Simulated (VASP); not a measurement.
# MgZn15O15 (a cell with a defect) in VASP: a series of runs

The runs below take MgZn15O15 (a cell with a defect) through single point, with PBE.

All numbers are computed with VASP 6.6.1; they aren't measurements. Logs are shortened: lines on timing, memory, paths and dates and some standing lists are left out, and cuts for length are marked.

**1. The cell of the first run**

The cell holds a defect, 31 atoms: a = 6.560 Å, b = 6.560 Å, c = 10.588 Å, α = 90.00°, β = 90.00°, γ = 120.00°.

**2. Single point, PBE**

Contents of INCAR:

```
SYSTEM = MgZn15O15
PREC = Accurate ; ENCUT = 520
EDIFF = 1E-6 ; ISMEAR = -1
SIGMA = 0.01 ; LREAL = Auto
LASPH = .TRUE. ; NELM = 120
ALGO = Normal ; ISIF = 2
LWAVE = .FALSE. ; LCHARG = .FALSE.
GGA = PE ; NBANDS = 157
GGA_COMPAT = .FALSE.
```

Contents of KPOINTS:

```
regular mesh
0
G
  1 1 1
  0 0 0
```

Contents of POSCAR:

```
MgZn15O15
1.0
    6.5598299812     -0.0000000007      0.0000000000
   -3.2799149912      5.6809794093      0.0000000000
    0.0000000000      0.0000000000     10.5880969600
Zn O Mg
15 15 1
Direct
    0.3239900412      0.1611302461      0.2619369961
    0.1673368193      0.3323295619      0.0026756254
    0.3381588881      0.1682406309      0.7515421860
    0.1765762624      0.3228527061      0.4940707568
    0.3323890762      0.6653366115      0.2509036748
    0.1673245938      0.8333229894      0.0026766695
    0.3305530498      0.6644315541      0.7479189131
    0.1765308732      0.8520121064      0.4940602360
    0.8290768534      0.1601877005      0.2502775290
    0.6642162707      0.3312762930      0.0059742352
    0.8378589556      0.1691026701      0.7524180302
    0.8290374499      0.6671485730      0.2502684402
    0.6639287297      0.8311349865     -0.0026124193
    0.8378701123      0.6671222329      0.7524118020
    0.6678539455      0.8330975316      0.5050618342
    0.1651848422      0.3289400836      0.1914940754
    0.3337010301      0.1660035011      0.9384861607
    0.1698855662      0.3302800709      0.6816463694
    0.3314847579      0.6649013567      0.4397548716
    0.1651555176      0.8345116003      0.1915064350
    0.3287512545      0.6635450063      0.9360297718
    0.1698727579      0.8379240852      0.6816279133
    0.8353776374      0.1641696923      0.4392782831
    0.6553085613      0.3267865576      0.1972747271
    0.8335689388      0.1684504882      0.9402284248
    0.6699940238      0.3341742215      0.6854196985
    0.8353267188      0.6694948269      0.4392632212
    0.6626582453      0.8304813736      0.1855074608
    0.8335532451      0.6634475133      0.9402255933
    0.6681195341      0.8332455414      0.6922510235
    0.6913638909      0.3448358256      0.5015370777
```

Potentials or basis: VASP PAW PBE potentials, release 64 (Zn, O, Mg).

Run with:

```
> cat potpaw_PBE.64/Zn/POTCAR potpaw_PBE.64/O/POTCAR potpaw_PBE.64/Mg/POTCAR > POTCAR
> mpirun -np 1 vasp_gam > vasp.out
```

OUTCAR:

```text
SYSTEM = MgZn15O15
   PREC = Accurate
   ENCUT = 520
   EDIFF = 1E-6
   ISMEAR = -1
   LREAL = Auto
   LASPH = .TRUE.
   NELM = 120
   ISIF = 2
   GGA = PE

 ion  position               nearest neighbor table
   1  0.324  0.161  0.262-  20 2.00  16 2.00  24 2.00   8 3.02   4 3.02  31 3.29
   2  0.167  0.332  0.003-  16 2.00  25 2.01  17 2.01  21 2.01
   3  0.338  0.168  0.752-  17 1.98  26 2.01  18 2.02  22 2.02  31 3.32
   4  0.177  0.323  0.494-  18 1.99  23 2.02  19 2.03   1 3.02  31 3.26  31 3.31
   5  0.332  0.665  0.251-  19 2.00  28 2.00  16 2.01  20 2.01
   6  0.167  0.833  0.003-  20 2.00  29 2.01  17 2.01  21 2.01
   7  0.331  0.664  0.748-  21 1.99  30 2.01  18 2.02  22 2.02
   8  0.177  0.852  0.494-  22 1.99  27 2.02  19 2.03   1 3.02  31 3.26  31 3.31
   9  0.829  0.160  0.250-  28 1.99  23 2.00  16 2.01  24 2.01  31 3.23
  10  0.664  0.331  0.006-  17 2.01  29 2.01  25 2.01  24 2.03
  11  0.838  0.169  0.752-  25 1.99  30 2.01  26 2.02  18 2.03  31 3.23
  12  0.829  0.667  0.250-  28 1.99  27 2.00  20 2.01  24 2.01  31 3.23
  13  0.664  0.831  0.997-  28 1.99  29 2.01  25 2.01  21 2.01
  14  0.838  0.667  0.752-  29 1.99  30 2.01  26 2.02  22 2.03  31 3.23
  15  0.668  0.833  0.505-  30 1.98  23 2.01  27 2.01  19 2.03  31 3.28  31 3.28
  16  0.165  0.329  0.191-   2 2.00   1 2.00   9 2.01   5 2.01
  17  0.334  0.166  0.938-   3 1.98   6 2.01   2 2.01  10 2.01
  18  0.170  0.330  0.682-   4 1.99   3 2.02   7 2.02  11 2.03
  19  0.331  0.665  0.440-   5 2.00   4 2.03   8 2.03  15 2.03
  20  0.165  0.835  0.192-   6 2.00   1 2.00  12 2.01   5 2.01
  21  0.329  0.664  0.936-   7 1.99   6 2.01   2 2.01  13 2.01
  22  0.170  0.838  0.682-   8 1.99   3 2.02   7 2.02  14 2.03
  23  0.835  0.164  0.439-  31 1.96   9 2.00  15 2.01   4 2.02
  24  0.655  0.327  0.197-   1 2.00  12 2.01   9 2.01  10 2.03
  25  0.834  0.168  0.940-  11 1.99   2 2.01  13 2.01  10 2.01
  26  0.670  0.334  0.685-  31 1.95   3 2.01  11 2.02  14 2.02
  27  0.835  0.669  0.439-  31 1.96  12 2.00  15 2.01   8 2.02
  28  0.663  0.830  0.186-  13 1.99  12 1.99   9 1.99   5 2.00
  29  0.834  0.663  0.940-  14 1.99   6 2.01  13 2.01  10 2.01
  30  0.668  0.833  0.692-  15 1.98   7 2.01  11 2.01  14 2.01
  31  0.691  0.345  0.502-  26 1.95  27 1.96  23 1.96  11 3.23  14 3.23  12 3.23   9 3.23   8 3.26
                             4 3.26  15 3.28  15 3.28   1 3.29   4 3.31   8 3.31   3 3.32

  LATTYP: Found a hexagonal cell.
 ALAT       =     6.5598299812
 C/A-ratio  =     1.6140810037

  Lattice vectors:

 A1 = (   6.5598299812,  -0.0000000007,   0.0000000000)
 A2 = (  -3.2799149912,   5.6809794093,   0.0000000000)
 A3 = (   0.0000000000,   0.0000000000,  10.5880969600)

Analysis of symmetry for initial positions (statically):
=====================================================================
 Subroutine PRICEL returns:
 Original cell was already a primitive cell.

[... 166 lines left out ...]
   NELECT =     272.0000    total number of electrons
   NUPDOWN=      -1.0000    fix difference up-down
   EMIN   =  10.00;   EMAX   =-10.00  energy-range for DOS
   EFERMI =   0.00;   METHOD = LEGACY
   ISMEAR =    -1;   SIGMA  =   0.01  broadening in eV -4-tet -1-fermi 0-gaus
   EFERMI_NEDOS =   21; number of points for ismear=-14 and -15
   IALGO  =     38    algorithm
   IMIX   =      4    mixing-type and parameters
     AMIX     =   0.40;   BMIX     =  1.00
     AMIX_MAG =   1.60;   BMIX_MAG =  1.00
  volume/ion in A,a.u.               =      12.73        85.90
  Fermi-wavevector in a.u.,A,eV,Ry     =   1.446172  2.732868 28.455401  2.091413
  Thomas-Fermi vector in A             =   2.564271
   LORBIT       =      0    0 simple, 1 ext, 2 COOP (PROOUT), +10 PAW based schemes
   GGA     = PE    functional components
   LHFCALC =     F    Hartree Fock is set to
   AEXX    =    0.0000 exact exchange contribution
   IVDW    =     0    specifies the selected vdW correction
   LEPSILON=     F    determine dielectric tensor
   LRPA    =     F    only Hartree local field effects (RPA)
 non-spin polarized calculation
  energy-cutoff  :      520.00
  volume of cell :      394.58
 maximum number of plane-waves:      5306
 NGX is ok and might be reduce to    50
   NGX = 25   NGY = 25   NGZ = 39

 number of electron     272.0000034 magnetization

 Free energy of the ion-electron system (eV)
  ---------------------------------------------------
  ext. energy  EPLUGINS =         0.00000000
  ---------------------------------------------------
  free energy    TOTEN  =      -132.93365111 eV

  energy without entropy =     -132.93365111  energy(sigma->0) =     -132.93365111

 E-fermi :   1.3027     XC(G=0): -10.5372

 val. band max:        0.9874519289   @ k =   0.0000   0.0000   0.0000
 cond. band min:       2.7128541050   @ k =   0.0000   0.0000   0.0000
 fundamental gap:      1.7254021761
 Fermi energy:         1.3027195629

 k-point     1 :       0.0000    0.0000    0.0000
  band No.  band energies     occupation
      1     -16.6985      2.00000
      2     -16.3930      2.00000
      3     -16.3487      2.00000
      4     -16.1769      2.00000
      5     -16.1758      2.00000
      6     -16.0370      2.00000
[... 140 lines left out ...]
    147       6.5729      0.00000
    148       6.9131      0.00000
 [bands above 148 left out]

------------------------ aborting loop because EDIFF is reached ----------------------------------------

  FORCE on cell =-STRESS in cart. coord.  units (eV):
  Direction    XX          YY          ZZ          XY          YZ          ZX
  --------------------------------------------------------------------------------------
  -------------------------------------------------------------------------------------
  Total        5.5573618      5.0645969     -4.5989760      0.4292022      0.3802639      0.6609387
  in kB       22.5655304     20.5646707    -18.6740287      1.7427650      1.5440520      2.6837254
  external PRESSURE =       8.1520575 kB  Pullay stress =       0.0000000 kB

 VOLUME and BASIS-vectors are now :
 -----------------------------------------------------------------------------
  energy-cutoff  :      520.00
  volume of cell :      394.58
      direct lattice vectors                 reciprocal lattice vectors
     6.559829981 -0.000000001  0.000000000     0.152442975  0.088012993  0.000000000
    -3.279914991  5.680979409  0.000000000     0.000000000  0.176025986  0.000000000
     0.000000000  0.000000000 10.588096960     0.000000000  0.000000000  0.094445678

 POSITION                                       TOTAL-FORCE (eV/Angst)
 -----------------------------------------------------------------------------------
      1.59683      0.91538      2.77341         0.006215      0.003421      0.061858
      0.00769      1.88796      0.02833         0.001609      0.001329      0.002244
      1.66645      0.95577      7.95740         0.000536     -0.000889     -0.003709
      0.09938      1.83412      5.23127         0.041870     -0.021388     -0.029246
     -0.00183      3.77976      2.65659        -0.002485     -0.000302     -0.001339
     -1.63561      4.73409      0.02834         0.000966      0.001675      0.002920
[... 23 lines left out ...]
      1.64978      4.73365      7.32962         0.001126      0.001704      0.008664
      3.40420      1.95901      5.31032         0.009626      0.006120      0.003559
 -----------------------------------------------------------------------------------
    total drift:                               -0.002557     -0.005486     -0.003231

  FREE ENERGIE OF THE ION-ELECTRON SYSTEM (eV)
  ---------------------------------------------------
  free  energy   TOTEN  =      -132.9336511103 eV

  energy  without entropy=     -132.9336511103  energy(sigma->0) =     -132.93365111
```

It took 2.5 min on 1 thread of Intel Xeon (Emerald Rapids), shared host; peak memory 0.46 GiB.

What came out:

```
Free energy            : -132.9337 eV
Pressure               : 0.8 GPa
Largest force          : 0.066 eV/Å
Band gap on the k mesh : 1.73 eV
```

Forces in eV/Å, atoms in the order of the input:
```
Zn   0.006  0.003  0.062
Zn   0.002  0.001  0.002
Zn   0.001 -0.001 -0.004
Zn   0.042 -0.021 -0.029
Zn  -0.002  0.000 -0.001
Zn   0.001  0.002  0.003
Zn  -0.007 -0.003 -0.007
Zn   0.003  0.047 -0.030
Zn  -0.004  0.005 -0.002
Zn   0.001  0.000  0.011
Zn   0.001  0.006 -0.007
Zn   0.003 -0.006 -0.001
Zn   0.000  0.001 -0.005
Zn   0.005 -0.003 -0.008
Zn  -0.007 -0.004 -0.004
O   -0.007  0.004  0.000
O    0.001 -0.001  0.009
O   -0.001 -0.001  0.011
O    0.005  0.001  0.004
O    0.000 -0.007 -0.001
O   -0.002 -0.003  0.002
O    0.000 -0.002  0.013
O   -0.052  0.031  0.017
O    0.005  0.004 -0.002
O   -0.002  0.001  0.005
O    0.001  0.000 -0.066
O    0.002 -0.058  0.017
O   -0.003 -0.001 -0.006
O    0.001 -0.003  0.004
O    0.001  0.002  0.009
Mg   0.010  0.006  0.004
```

Levels at points of the mesh, in eV from the valence-band top:
```
           k point  band 133  band 134  band 135  band 136  band 137  band 138  band 139  band 140
(0.00, 0.00, 0.00)     -0.35     -0.30     -0.01      0.00      1.73      2.78      3.89      4.40
```

Caveat: the k points lie up to 1.11 Å⁻¹ apart, too coarse for converged energies, forces and pressures.

(Part 1 of 2 ends here.)
